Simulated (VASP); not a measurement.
**Ga4Sb3As: single point with r2SCAN**

Ga4Sb3As:

```xyz
8
Lattice="4.2488 0.0000 0.0000 -2.1244 3.6796 0.0000 0.0000 0.0000 13.9869" Properties=species:S:1:pos:R:3 pbc="T T T"
As    2.1244    1.2265   -0.0020
Sb    2.1244    1.2265    6.9877
Sb    0.0000    2.4531   10.5731
Sb    0.0000    2.4531    3.4012
Ga    2.1244    1.2265   11.5147
Ga    2.1244    1.2265    4.3317
Ga    0.0000    2.4531    7.9229
Ga    0.0000    2.4531    0.7284
```

* Program: VASP 6.6.1
* Task: single point
* Functional: r2SCAN
* Potentials or basis: VASP PAW PBE potentials, release 64 (As, Sb, Ga_d)
* Cutoff: 520 eV
* k mesh: 6 × 6 × 2
* Occupations: fermi-dirac, width 0.02 eV
* Spin: no spin polarisation
* Dipole correction: no
* Further INCAR settings: ALGO = Normal; EDIFF = 1e-06; NBANDS = 46

- Pressure: 0.1 GPa
- Largest force: 0.014 eV/Å
- Band gap on the k mesh: zero (bands 36 and 37 overlap by 0.05 eV)

Forces on the atoms (eV/Å):
```
As   0.000  0.000  0.006
Sb   0.000  0.000 -0.003
Sb   0.000  0.000 -0.002
Sb   0.000  0.000 -0.004
Ga   0.000  0.000  0.009
Ga   0.000  0.000  0.011
Ga   0.000  0.000 -0.004
Ga   0.000  0.000 -0.014
```

Levels at points of the mesh, in eV from the Fermi level:
```tsv
k point	band 34	band 35	band 36	band 37	band 38	band 39
(0.00, 0.00, 0.00)	-0.42	-0.32	0.03	0.03	0.81	1.21
(0.50, 0.00, 0.00)	-2.26	-2.07	-1.32	0.78	1.05	1.10
(0.00, 0.00, 0.50)	-0.37	-0.11	-0.11	-0.01	0.97	1.54
(0.50, 0.00, 0.50)	-2.01	-1.72	-1.53	0.79	1.13	1.22
```

It took 4 min on 1 thread of Intel(R) Xeon(R) 6975P-C (Granite Rapids), on a shared host, peak memory 0.43 GiB.

Caveat: semilocal functionals underestimate gaps, and a narrow one can read as zero; the PAW data sets were made with another functional, which shifts forces and pressure a little; spin-orbit coupling is left out, which moves the levels of the heavy elements.
